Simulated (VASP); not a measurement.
# AgHg2GeSe4 (I-42m) in VASP: single point with PBE

Aim: the single point of AgHg2GeSe4 with PBE.

All numbers are computed with VASP 6.6.1; they aren't measurements. Logs are shortened: lines on timing, memory, paths and dates and some standing lists are left out, and cuts for length are marked.

### 1 The cell of the first run

Symmetry: I-42m, No. 121, tetragonal system. The conventional cell has a = 6.179 Å, b = 6.179 Å, c = 12.235 Å, α = 90.00°, β = 90.00°, γ = 90.00°. Within 3.6 Å of Hg (site symmetry -4) lie 4 Se at 2.72 Å. Ge (site symmetry -42m) has 4 Se at 2.55 Å within 3.4 Å. Within 3.5 Å of Ag (site symmetry -42m) lie 4 Se at 2.68 Å. Se (site symmetry m) has 1 Ge at 2.55 Å and 1 Ag at 2.68 Å and 2 Hg at 2.72 Å within 3.4 Å.

### 2 Single point, PBE

The input, INCAR:

```
SYSTEM = AgHg2GeSe4
ALGO = Normal
EDIFF = 1E-6
ENCUT = 500
GGA = PE
GGA_COMPAT = .False.
ISIF = 2
ISMEAR = 1
LASPH = .True.
LCHARG = .True.
LELF = .True.
LREAL = .False.
LVHAR = .True.
LWAVE = .False.
NBANDS = 46
NELM = 120
PREC = Accurate
SIGMA = 0.0202
```

The input, KPOINTS:

```
k-points
0
Gamma
  5 5 5
  0 0 0
```

The input, POSCAR:

```
AgHg2GeSe4
1.0
    0.0000000000      6.1789841400      0.0000002656
    6.1789841400      0.0000000000      0.0000002656
    3.0894923330      3.0894923330     -6.1176832414
Hg Ge Ag Se
2 1 1 4
Direct
    0.2500000000      0.7500000000      0.5000000000
    0.7500000000      0.2500000000      0.5000000000
    0.5000000000      0.5000000000      0.0000000000
    0.0000000000      0.0000000000      0.0000000000
    0.3757317915      0.3757317915      0.7658757844
    0.6242682085      0.1416075758      0.2341242156
    0.8583924242      0.8583924242      0.7658757844
    0.1416075758      0.6242682085      0.2341242156
```

Potentials or basis: VASP PAW PBE potentials, release 64 (Hg, Ge_d, Ag, Se).

Started as:

```console
$ cat potpaw_PBE.64/Hg/POTCAR potpaw_PBE.64/Ge_d/POTCAR potpaw_PBE.64/Ag/POTCAR potpaw_PBE.64/Se/POTCAR > POTCAR
$ mpirun -np 1 vasp_std > vasp.out
```

OUTCAR:

```text
SYSTEM = AgHg2GeSe4
   EDIFF = 1E-6
   ENCUT = 500
   GGA = PE
   ISIF = 2
   ISMEAR = 1
   LASPH = .True.
   LREAL = .False.
   NELM = 120
   PREC = Accurate

 ion  position               nearest neighbor table
   1  0.250  0.750  0.500-   6 2.72   7 2.72   5 2.72   8 2.72
   2  0.750  0.250  0.500-   8 2.72   7 2.72   5 2.72   6 2.72
   3  0.500  0.500  0.000-   5 2.55   6 2.55   8 2.55   7 2.55
   4  0.000  0.000  0.000-   7 2.68   6 2.68   8 2.68   5 2.68
   5  0.376  0.376  0.766-   3 2.55   4 2.68   1 2.72   2 2.72
   6  0.624  0.142  0.234-   3 2.55   4 2.68   1 2.72   2 2.72
   7  0.858  0.858  0.766-   3 2.55   4 2.68   1 2.72   2 2.72
   8  0.142  0.624  0.234-   3 2.55   4 2.68   2 2.72   1 2.72

  LATTYP: Found a body centered tetragonal cell.
 ALAT       =     6.1789841400
 C/A-ratio  =     1.9801583459

  Lattice vectors:

 A1 = (  -3.0894923330,   3.0894918070,   6.1176835070)
 A2 = (   3.0894918070,  -3.0894923330,   6.1176835070)
 A3 = (   3.0894923330,   3.0894923330,  -6.1176832414)

Analysis of symmetry for initial positions (statically):
=====================================================================
 Subroutine PRICEL returns:
 Original cell was already a primitive cell.

 Routine SETGRP: Setting up the symmetry group for a
 body centered tetragonal supercell.

 Subroutine GETGRP returns: Found  8 space group operations
 (whereof  8 operations were pure point group operations)
 out of a pool of 16 trial point group operations.

The static configuration has the point symmetry D_2d.

Analysis of symmetry for dynamics (positions and initial velocities):
=====================================================================
 Subroutine PRICEL returns:
 Original cell was already a primitive cell.

 Routine SETGRP: Setting up the symmetry group for a
 body centered tetragonal supercell.

 Subroutine GETGRP returns: Found  8 space group operations
 (whereof  8 operations were pure point group operations)
 out of a pool of 16 trial point group operations.

The dynamic configuration has the point symmetry D_2d.

 Subroutine INISYM returns: Found  8 space group operations
 (whereof  8 operations are pure point group operations),
 and found     1 'primitive' translations

----------------------------------------------------------------------------------------

                                     Primitive cell

  volume of cell :     233.5722

  direct lattice vectors                    reciprocal lattice vectors
     0.000000000  6.178984140  0.000000266    -0.000000004  0.161838897  0.081730289
     6.178984140  0.000000000  0.000000266     0.161838897 -0.000000004  0.081730289
     3.089492333  3.089492333 -6.117683241     0.000000007  0.000000007 -0.163460565

  length of vectors
     6.178984140  6.178984140  7.517710688     0.181305457  0.181305457  0.163460565

  position of ions in fractional coordinates (direct lattice)
     0.250000000  0.750000000  0.500000000
     0.750000000  0.250000000  0.500000000
     0.500000000  0.500000000  0.000000000
     0.000000000  0.000000000  0.000000000
     0.375731792  0.375731792  0.765875784
     0.624268208  0.141607576  0.234124216
     0.858392424  0.858392424  0.765875784
     0.141607576  0.624268208  0.234124216

  ion indices of the primitive-cell ions
   primitive index   ion index
                 1           1
                 2           2
                 3           3
                 4           4
                 5           5
                 6           6
                 7           7
                 8           8

----------------------------------------------------------------------------------------

 KPOINTS: k-points

Automatic generation of k-mesh.
 Grid dimensions read from file:
 generate k-points for:    5    5    5

 Generating k-lattice:

  Cartesian coordinates                     Fractional coordinates (reciprocal lattice)
    -0.000000001  0.032367779  0.016346058     0.200000000  0.000000000 -0.000000000
     0.032367779 -0.000000001  0.016346058     0.000000000  0.200000000 -0.000000000
     0.000000001  0.000000001 -0.032692113     0.000000000  0.000000000  0.200000000

  Length of vectors
     0.036261091  0.036261091  0.032692113

  Shift w.r.t. Gamma in fractional coordinates (k-lattice)
     0.000000000  0.000000000  0.000000000

 Subroutine IBZKPT returns following result:
 ===========================================

 Found     18 irreducible k-points:

 Following reciprocal coordinates:
            Coordinates               Weight
  0.000000  0.000000  0.000000      1.000000
  0.200000 -0.000000 -0.000000      8.000000
  0.400000  0.000000 -0.000000      8.000000
  0.200000  0.200000 -0.000000      8.000000
  0.400000  0.200000 -0.000000     16.000000
 -0.400000  0.200000  0.000000     16.000000
[... 10 lines left out ...]
 -0.000000 -0.000000  0.400000      2.000000
 -0.200000 -0.000000  0.400000      4.000000
   k-points           NKPTS =     18   k-points in BZ     NKDIM =     18   number of bands    NBANDS=     46
   number of dos      NEDOS =    301   number of ions     NIONS =      8
   total plane-waves  NPLWV = 129024
   dimension x,y,z NGX =    48 NGY =   48 NGZ =   56
   dimension x,y,z NGXF=    96 NGYF=   96 NGZF=  112
   ions per type =               2   1   1   4
   NGX,Y,Z   is equivalent  to a cutoff of  12.91, 12.91, 12.38 a.u.
   NGXF,Y,Z  is equivalent  to a cutoff of  25.83, 25.83, 24.77 a.u.
 SYSTEM =  AgHg2GeSe4
   PREC   = accura    normal or accurate (medium, high low for compatibility)
   ISTART =      0    job   : 0-new  1-cont  2-samecut
   ICHARG =      2    charge: 1-file 2-atom 10-const
   ISPIN  =      1    spin polarized calculation?
   LNONCOLLINEAR =      F non collinear calculations
   LSORBIT =      F    spin-orbit coupling
   LASPH  =      T    aspherical Exc in radial PAW
   ENCUT  =  500.0 eV  36.75 Ry    6.06 a.u.  11.27 11.27 13.71*2*pi/ulx,y,z
   NELM   =    120;   NELMIN=  2; NELMDL= -5     # of ELM steps
   EDIFF  = 0.1E-05   stopping-criterion for ELM
   LREAL  =      F    real-space projection
   EDIFFG = 0.1E-04   stopping-criterion for IOM
   NSW    =      0    number of steps for IOM
   IBRION =     -1    ionic relax: 0-MD 1-quasi-New 2-CG
   NFREE  =      0    steps in history (QN), initial steepest desc. (CG)
   ISIF   =      2    stress and relaxation
   ISYM   =      2    0-nonsym 1-usesym 2-fastsym
   POTIM  = 0.5000    time-step for ionic-motion
   TEBEG  =    0.0;   TEEND  =   0.0 temperature during run
   PSTRESS=    0.0 pullay stress
   NELECT =      73.0000    total number of electrons
   NUPDOWN=      -1.0000    fix difference up-down
   EMIN   =  10.00;   EMAX   =-10.00  energy-range for DOS
   EFERMI =   0.00;   METHOD = LEGACY
   ISMEAR =     1;   SIGMA  =   0.02  broadening in eV -4-tet -1-fermi 0-gaus
   EFERMI_NEDOS =   21; number of points for ismear=-14 and -15
   IALGO  =     38    algorithm
   IMIX   =      4    mixing-type and parameters
     AMIX     =   0.40;   BMIX     =  1.00
     AMIX_MAG =   1.60;   BMIX_MAG =  1.00
  volume/ion in A,a.u.               =      29.20       197.03
  Fermi-wavevector in a.u.,A,eV,Ry     =   1.110986  2.099460 16.793545  1.234291
  Thomas-Fermi vector in A             =   2.247544
   LORBIT       =      0    0 simple, 1 ext, 2 COOP (PROOUT), +10 PAW based schemes
   GGA     = PE    functional components
   LHFCALC =     F    Hartree Fock is set to
   AEXX    =    0.0000 exact exchange contribution
   IVDW    =     0    specifies the selected vdW correction
   LEPSILON=     F    determine dielectric tensor
   LRPA    =     F    only Hartree local field effects (RPA)
 non-spin polarized calculation
 Methfessel and Paxton  Order N= 1 SIGMA  =   0.02
  energy-cutoff  :      500.00
  volume of cell :      233.57
 maximum number of plane-waves:      5944
 NGX is ok and might be reduce to    48

 number of electron      73.0000008 magnetization

 Free energy of the ion-electron system (eV)
  ---------------------------------------------------
  ext. energy  EPLUGINS =         0.00000000
  ---------------------------------------------------
  free energy    TOTEN  =       -22.89694130 eV

  energy without entropy =      -22.89664224  energy(sigma->0) =      -22.89684162

 E-fermi :   2.5248     XC(G=0):  -8.7502

 val. band max:        2.4759255078   @ k =   0.4000   0.2000  -0.0000
 cond. band min:       2.5262490074   @ k =  -0.2000   0.0000   0.2000
 fundamental gap:      0.0503234996
 Fermi energy:         2.5248056002

 k-point     1 :       0.0000    0.0000    0.0000
  band No.  band energies     occupation
      1     -22.9504      2.00000
      2     -22.9484      2.00000
      3     -22.9484      2.00000
      4     -22.9343      2.00000
      5     -22.9329      2.00000
      6     -11.5366      2.00000
[... 38 lines left out ...]
     45       6.8590      0.00000
     46       6.8590      0.00000

 k-point     2 :       0.2000   -0.0000   -0.0000
  band No.  band energies     occupation
      1     -22.9504      2.00000
      2     -22.9484      2.00000
      3     -22.9484      2.00000
      4     -22.9343      2.00000
      5     -22.9329      2.00000
      6     -11.4728      2.00000
[... 38 lines left out ...]
     45       6.8645      0.00000
     46       6.9967      0.00000

 k-point     3 :       0.4000    0.0000   -0.0000
  band No.  band energies     occupation
      1     -22.9505      2.00000
      2     -22.9485      2.00000
      3     -22.9484      2.00000
      4     -22.9343      2.00000
      5     -22.9329      2.00000
      6     -11.3355      2.00000
[... 724 lines left out ...]
     45       7.4127      0.00000
     46       7.4127      0.00000

 k-point    18 :      -0.2000   -0.0000    0.4000
  band No.  band energies     occupation
      1     -22.9504      2.00000
      2     -22.9484      2.00000
      3     -22.9484      2.00000
      4     -22.9343      2.00000
      5     -22.9329      2.00000
      6     -11.3092      2.00000
[... 38 lines left out ...]
     45       7.2419      0.00000
     46       7.5045      0.00000

------------------------ aborting loop because EDIFF is reached ----------------------------------------

  FORCE on cell =-STRESS in cart. coord.  units (eV):
  Direction    XX          YY          ZZ          XY          YZ          ZX
  --------------------------------------------------------------------------------------
  -------------------------------------------------------------------------------------
  Total        0.1092215      0.1092215      0.1617186      0.0000000     -0.0000000     -0.0000000
  in kB        0.7491998      0.7491998      1.1093012      0.0000000     -0.0000000     -0.0000000
  external PRESSURE =       0.8692336 kB  Pullay stress =       0.0000000 kB

 VOLUME and BASIS-vectors are now :
 -----------------------------------------------------------------------------
  energy-cutoff  :      500.00
  volume of cell :      233.57
      direct lattice vectors                 reciprocal lattice vectors
     0.000000000  6.178984140  0.000000266    -0.000000004  0.161838897  0.081730289
     6.178984140  0.000000000  0.000000266     0.161838897 -0.000000004  0.081730289
     3.089492333  3.089492333 -6.117683241     0.000000007  0.000000007 -0.163460565

 POSITION                                       TOTAL-FORCE (eV/Angst)
 -----------------------------------------------------------------------------------
      6.17898      3.08949     -3.05884        -0.000000      0.000000      0.000000
      3.08949      6.17898     -3.05884         0.000000      0.000000      0.000000
      3.08949      3.08949      0.00000         0.000000      0.000000      0.000000
      0.00000      0.00000      0.00000         0.000000      0.000000      0.000000
      4.68781      4.68781     -4.68539         0.000727      0.000727     -0.025992
      1.59832      4.58067     -1.43230         0.000727     -0.000727      0.025992
      7.67016      7.67016     -4.68538        -0.000727     -0.000727     -0.025992
      4.58067      1.59832     -1.43230        -0.000727      0.000727      0.025992
 -----------------------------------------------------------------------------------
    total drift:                               -0.000008     -0.000008      0.000003

  FREE ENERGIE OF THE ION-ELECTRON SYSTEM (eV)
  ---------------------------------------------------
  free  energy   TOTEN  =       -22.8969413039 eV

  energy  without entropy=      -22.8966422438  energy(sigma->0) =      -22.89684162
```

Run time: 3.6 min. Hardware: 1 thread of AMD EPYC 7R43 (Zen 3), shared host; peak memory 0.42 GiB.

What came out:

- Free energy: -22.8969 eV
- Pressure: 0.1 GPa
- Largest force: 0.026 eV/Å
- Band gap on the k mesh: zero (an odd number of electrons rules out a gap without spin polarisation)

Forces in eV/Å, atoms in the order of the input:
```
Hg   0.000  0.000  0.000
Hg   0.000  0.000  0.000
Ge   0.000  0.000  0.000
Ag   0.000  0.000  0.000
Se   0.001  0.001 -0.026
Se   0.001 -0.001  0.026
Se  -0.001 -0.001 -0.026
Se  -0.001  0.001  0.026
```

Levels at points of the mesh, in eV from the Fermi level:
```tsv
k point	band 34	band 35	band 36	band 37	band 38	band 39
(0.00, 0.00, 0.00)	-1.82	-1.03	-1.03	-0.95	1.11	1.60
```

Caveat: spin-orbit coupling is left out, which moves the levels of the heavy elements; an odd number of electrons without spin polarisation forces a metal; a magnetic or distorted state may lie lower.

The gap in the log of VASP goes by the Fermi energy; the results here count the filled bands.